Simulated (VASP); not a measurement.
# Na2IrBr: single point with r2SCAN

Crystal: Na2IrBr.

```
Na Ir Br
1.0
     4.09542    0.00000    0.00000
     0.00000    6.98053    0.00000
     0.00000   -2.39287    6.67235
Na Ir Br
4 2 2
Cartesian
  0.0834 4.7529 1.7039
  2.1346 3.5575 5.0286
  0.0869 -0.1662 4.9800
  2.1311 1.0312 1.6323
  2.1302 3.4945 0.0023
  0.0824 2.2895 3.3339
  0.0885 4.5849 6.6693
  2.1363 -1.1937 3.3392
```

- Program: VASP 6.6.1
- Task: single point
- Functional: r2SCAN
- Potentials or basis: VASP PAW PBE potentials, release 64 (Na_pv, Ir, Br)
- Cutoff: 520 eV
- k mesh: 5 × 3 × 3
- Occupations: fermi-dirac, width 0.0393 eV
- Spin: no spin polarisation

```json
{
 "Pressure": "0.4 GPa",
 "Largest force": "0.085 eV/Å",
 "Band gap on the k mesh": "zero (bands 30 and 31 overlap by 0.16 eV)"
}
```

Forces on the atoms (eV/Å):
```
Na   0.006  0.039  0.075
Na  -0.002  0.043  0.051
Na  -0.002 -0.043 -0.051
Na   0.006 -0.039 -0.075
Ir   0.006 -0.004  0.000
Ir   0.006  0.004  0.000
Br  -0.010 -0.011  0.009
Br  -0.010  0.011 -0.009
```

Stress tensor (GPa, compression positive):
```
-2.29  0.00  0.00
 0.00  4.62  2.47
 0.00  2.47 -1.03
```

Levels at points of the mesh, in eV from the Fermi level:
```tsv
k point	band 27	band 28	band 29	band 30	band 31	band 32	band 33	band 34
(0.00, 0.00, 0.00)	-0.32	-0.31	-0.19	-0.14	0.13	0.74	2.34	4.62
```

It took 5.3 min on 1 thread of AMD EPYC 9R45 96-Core Processor (Zen 5), with other jobs on the host, peak memory 0.35 GiB.

Caveat: the stress differs along the axes, from -2 to 5 GPa; the PAW data sets were made with another functional, which shifts forces and pressure a little; spin-orbit coupling is left out, which moves the levels of the heavy elements.
